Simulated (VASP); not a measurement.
# GaSb (Imm2) in VASP: single point with PBE

Aim: the single point of GaSb with PBE.

All numbers are computed with VASP 6.6.1; they aren't measurements. Logs are shortened: lines on timing, memory, paths and dates and some standing lists are left out, and cuts for length are marked.

## 1. The cell of the first run

Symmetry: Imm2, No. 44, orthorhombic system. Conventional cell: a = 4.388 Å, b = 4.401 Å, c = 6.205 Å, α = 90.00°, β = 90.00°, γ = 90.00°. Within 3.5 Å of Ga (site symmetry mm2) lie 4 Sb at 2.69 Å. Sb (site symmetry mm2) has 4 Ga at 2.69 Å within 3.5 Å.

## 2. Single point, PBE

INCAR reads:

```
SYSTEM = GaSb
ALGO     = Normal         ! electronic algorithm
EDIFF    = 1E-6           ! SCF threshold, eV
ENCUT    = 500            ! plane-wave cutoff, eV
GGA      = PE             ! functional
GGA_COMPAT= .FALSE.      
ISIF     = 2              ! what is computed and relaxed
ISMEAR   = 0              ! smearing method
LASPH    = .TRUE.         ! aspherical terms in the spheres
LCHARG   = .TRUE.         ! write CHGCAR
LELF     = .TRUE.         ! ELF
LREAL    = .FALSE.        ! projectors in reciprocal space
LVHAR    = .TRUE.       
LWAVE    = .FALSE.        ! write WAVECAR
NBANDS   = 26             ! bands
NELM     = 120            ! most SCF steps
PREC     = Accurate       ! precision mode
SIGMA    = 0.1            ! smearing width, eV
```

KPOINTS reads:

```
k-points
0
G
  10 8 10
  0 0 0
```

POSCAR reads:

```
GaSb
1.0
    4.3879116304      0.0000000000      0.0000000000
    0.0000000000      6.2054441381      0.0000000000
    0.0000000000      0.0000000000      4.4013243465
Ga Sb
2 2
Direct
    0.0000000000      0.0000000000      0.0000000000
    0.5000000000      0.5000000000      0.5000000000
    0.0000000000      0.2500000000      0.5000000000
    0.5000000000      0.7500000000      0.0000000000
```

Potentials or basis: VASP PAW PBE potentials, release 64 (Ga_d, Sb).

On the command line:

```bash
> cat potpaw_PBE.64/Ga_d/POTCAR potpaw_PBE.64/Sb/POTCAR > POTCAR
> mpirun -np 1 vasp_std > vasp.out
```

OUTCAR:

```text
SYSTEM = GaSb
   EDIFF = 1E-6
   ENCUT = 500
   GGA = PE
   ISIF = 2
   ISMEAR = 0
   LASPH = .TRUE.
   LREAL = .FALSE.
   NELM = 120
   PREC = Accurate

 ion  position               nearest neighbor table
   1  0.000  0.000  0.000-   4 2.69   4 2.69   3 2.69   3 2.69
   2  0.500  0.500  0.500-   3 2.69   3 2.69   4 2.69   4 2.69
   3  0.000  0.250  0.500-   2 2.69   2 2.69   1 2.69   1 2.69
   4  0.500  0.750  0.000-   1 2.69   1 2.69   2 2.69   2 2.69

  LATTYP: Found a simple orthorhombic cell.
 ALAT       =     4.3879116304
 B/A-ratio  =     1.0030567425
 C/A-ratio  =     1.4142135623

  Lattice vectors:

 A1 = (  -4.3879116304,   0.0000000000,   0.0000000000)
 A2 = (   0.0000000000,   0.0000000000,   4.4013243465)
 A3 = (   0.0000000000,   6.2054441381,   0.0000000000)

Analysis of symmetry for initial positions (statically):
=====================================================================
 Subroutine PRICEL returns following result:

  LATTYP: Found a body centered orthorhombic cell.
 ALAT       =     4.3879116304
 B/A-ratio  =     1.0030567425
 C/A-ratio  =     1.4142135623

  Lattice vectors:

 A1 = (   2.1939558152,   3.1027220691,   2.2006621733)
 A2 = (  -2.1939558152,   3.1027220690,  -2.2006621733)
 A3 = (  -2.1939558152,  -3.1027220691,   2.2006621733)

   2 primitive cells build up your supercell.

 Routine SETGRP: Setting up the symmetry group for a
 simple orthorhombic supercell.

 Subroutine GETGRP returns: Found  4 space group operations
 (whereof  4 operations were pure point group operations)
 out of a pool of  8 trial point group operations.

The static configuration has the point symmetry C_2v.

Analysis of symmetry for dynamics (positions and initial velocities):
=====================================================================
 Subroutine PRICEL returns following result:

  LATTYP: Found a body centered orthorhombic cell.
 ALAT       =     4.3879116304
 B/A-ratio  =     1.0030567425
 C/A-ratio  =     1.4142135623

  Lattice vectors:

 A1 = (   2.1939558152,   3.1027220691,   2.2006621733)
 A2 = (  -2.1939558152,   3.1027220690,  -2.2006621733)
[... 103 lines left out ...]
   ISTART =      0    job   : 0-new  1-cont  2-samecut
   ICHARG =      2    charge: 1-file 2-atom 10-const
   ISPIN  =      1    spin polarized calculation?
   LNONCOLLINEAR =      F non collinear calculations
   LSORBIT =      F    spin-orbit coupling
   LASPH  =      T    aspherical Exc in radial PAW
   ENCUT  =  500.0 eV  36.75 Ry    6.06 a.u.   8.00 11.31  8.02*2*pi/ulx,y,z
   NELM   =    120;   NELMIN=  2; NELMDL= -5     # of ELM steps
   EDIFF  = 0.1E-05   stopping-criterion for ELM
   LREAL  =      F    real-space projection
   EDIFFG = 0.1E-04   stopping-criterion for IOM
   NSW    =      0    number of steps for IOM
   IBRION =     -1    ionic relax: 0-MD 1-quasi-New 2-CG
   NFREE  =      0    steps in history (QN), initial steepest desc. (CG)
   ISIF   =      2    stress and relaxation
   ISYM   =      2    0-nonsym 1-usesym 2-fastsym
   POTIM  = 0.5000    time-step for ionic-motion
   TEBEG  =    0.0;   TEEND  =   0.0 temperature during run
   PSTRESS=    0.0 pullay stress
   NELECT =      36.0000    total number of electrons
   NUPDOWN=      -1.0000    fix difference up-down
   EMIN   =  10.00;   EMAX   =-10.00  energy-range for DOS
   EFERMI =   0.00;   METHOD = LEGACY
   ISMEAR =     0;   SIGMA  =   0.10  broadening in eV -4-tet -1-fermi 0-gaus
   EFERMI_NEDOS =   21; number of points for ismear=-14 and -15
   IALGO  =     38    algorithm
   IMIX   =      4    mixing-type and parameters
     AMIX     =   0.40;   BMIX     =  1.00
     AMIX_MAG =   1.60;   BMIX_MAG =  1.00
  volume/ion in A,a.u.               =      29.96       202.19
  Fermi-wavevector in a.u.,A,eV,Ry     =   1.096405  2.071905 16.355613  1.202104
  Thomas-Fermi vector in A             =   2.232746
   LORBIT       =      0    0 simple, 1 ext, 2 COOP (PROOUT), +10 PAW based schemes
   GGA     = PE    functional components
   LHFCALC =     F    Hartree Fock is set to
   AEXX    =    0.0000 exact exchange contribution
   IVDW    =     0    specifies the selected vdW correction
   LEPSILON=     F    determine dielectric tensor
   LRPA    =     F    only Hartree local field effects (RPA)
 non-spin polarized calculation
 Gauss-broadening in eV      SIGMA  =   0.10
  energy-cutoff  :      500.00
  volume of cell :      119.84
 maximum number of plane-waves:      3080
   NGX = 17   NGY = 23   NGZ = 17

 number of electron      36.0000003 magnetization

 Free energy of the ion-electron system (eV)
  ---------------------------------------------------
  ext. energy  EPLUGINS =         0.00000000
  ---------------------------------------------------
  free energy    TOTEN  =       -14.74575270 eV

  energy without entropy =      -14.74548147  energy(sigma->0) =      -14.74561709

 E-fermi :   4.4684     XC(G=0):  -8.8917

 val. band max:        4.4195715770   @ k =   0.0000   0.0000   0.0000
 cond. band min:       4.7168783423   @ k =   0.5000   0.5000   0.0000
 fundamental gap:      0.2973067653
 Fermi energy:         4.4683567825

 k-point     1 :       0.0000    0.0000    0.0000
  band No.  band energies     occupation
      1     -10.5730      2.00000
      2     -10.5355      2.00000
      3     -10.5352      2.00000
      4     -10.5351      2.00000
      5     -10.5148      2.00000
      6     -10.5144      2.00000
[... 685 lines left out ...]
     25      11.0820      0.00000
     26      11.0820      0.00000

 [... further k-points ...]

------------------------ aborting loop because EDIFF is reached ----------------------------------------

  FORCE on cell =-STRESS in cart. coord.  units (eV):
  Direction    XX          YY          ZZ          XY          YZ          ZX
  --------------------------------------------------------------------------------------
  -------------------------------------------------------------------------------------
  Total        0.1867242      0.1028919     -0.0450509      0.0000000      0.0000000      0.0000000
  in kB        2.4963015      1.3755539     -0.6022826      0.0000000      0.0000000      0.0000000
  external PRESSURE =       1.0898576 kB  Pullay stress =       0.0000000 kB

 VOLUME and BASIS-vectors are now :
 -----------------------------------------------------------------------------
  energy-cutoff  :      500.00
  volume of cell :      119.84
      direct lattice vectors                 reciprocal lattice vectors
     4.387911630  0.000000000  0.000000000     0.227898847  0.000000000  0.000000000
     0.000000000  6.205444138  0.000000000     0.000000000  0.161148820  0.000000000
     0.000000000  0.000000000  4.401324347     0.000000000  0.000000000  0.227204342

 POSITION                                       TOTAL-FORCE (eV/Angst)
 -----------------------------------------------------------------------------------
      0.00000      0.00000      0.00000         0.000000      0.019071      0.000000
      2.19396      3.10272      2.20066        -0.000000      0.019071     -0.000000
      0.00000      1.55136      2.20066         0.000000     -0.019071      0.000000
      2.19396      4.65408      0.00000         0.000000     -0.019071      0.000000
 -----------------------------------------------------------------------------------
    total drift:                                0.000000     -0.000121     -0.000000

  FREE ENERGIE OF THE ION-ELECTRON SYSTEM (eV)
  ---------------------------------------------------
  free  energy   TOTEN  =       -14.7457526991 eV

  energy  without entropy=      -14.7454814749  energy(sigma->0) =      -14.74561709
```

stdout:

```text
POSCAR found type information on POSCAR GaSb
 POSCAR found :  2 types and       4 ions
 scaLAPACK will be used
 LDA part: xc-table for (Slater+PW92), standard interpolation
 POSCAR, INCAR and KPOINTS ok, starting setup
 FFT: planning ... GRIDC
 FFT: planning ... GRID_SOFT
 FFT: planning ... GRID
 WAVECAR not read
 entering main loop
```

Wall time 8.3 min (1 thread of Oxide Virtual Turin-like, shared host); peak memory 0.52 GiB.

Results:

```yaml
Free_energy: -14.7458 eV
Pressure: 0.1 GPa
Largest_force: 0.019 eV/Å
Band_gap_on_the_k_mesh: 0.01 eV
```

Forces in eV/Å, atoms in the order of the input:
```
Ga   0.000  0.019  0.000
Ga   0.000  0.019  0.000
Sb   0.000 -0.019  0.000
Sb   0.000 -0.019  0.000
```

Stress tensor (GPa, compression positive):
```
 0.25  0.00  0.00
 0.00  0.14  0.00
 0.00  0.00 -0.06
```

Levels at points of the mesh, in eV from the valence-band top:
| k point | band 15 | band 16 | band 17 | band 18 | band 19 | band 20 | band 21 | band 22 |
| --- | --- | --- | --- | --- | --- | --- | --- | --- |
| (0.00, 0.00, 0.00) | -2.41 | -0.28 | -0.01 | 0.00 | 0.01 | 0.94 | 1.33 | 2.77 |
| (0.50, 0.00, 0.00) | -3.00 | -3.00 | -1.16 | -1.16 | 1.90 | 1.90 | 4.52 | 4.52 |
| (0.00, 0.50, 0.00) | -1.57 | -1.57 | -1.55 | -1.55 | 1.28 | 1.28 | 2.64 | 2.64 |
| (0.50, 0.50, 0.00) | -1.09 | -1.09 | -1.08 | -1.08 | 0.30 | 0.30 | 3.73 | 3.73 |
| (0.00, 0.00, 0.50) | -3.00 | -3.00 | -1.15 | -1.15 | 1.93 | 1.93 | 4.54 | 4.54 |
| (0.50, 0.00, 0.50) | -2.42 | -2.42 | -2.41 | -2.41 | 0.95 | 0.95 | 1.34 | 1.34 |
| (0.00, 0.50, 0.50) | -1.08 | -1.08 | -1.07 | -1.07 | 0.32 | 0.32 | 3.74 | 3.74 |
| (0.50, 0.50, 0.50) | -3.14 | -3.14 | -2.93 | -2.93 | 3.52 | 3.52 | 4.31 | 4.31 |

Caveat: the smearing spreads over this small gap; semilocal functionals underestimate gaps, and a narrow one can read as zero; spin-orbit coupling is left out, which moves the levels of the heavy elements. A k mesh can miss the band edges.

The gap in the log of VASP goes by the Fermi energy; the results here count the filled bands.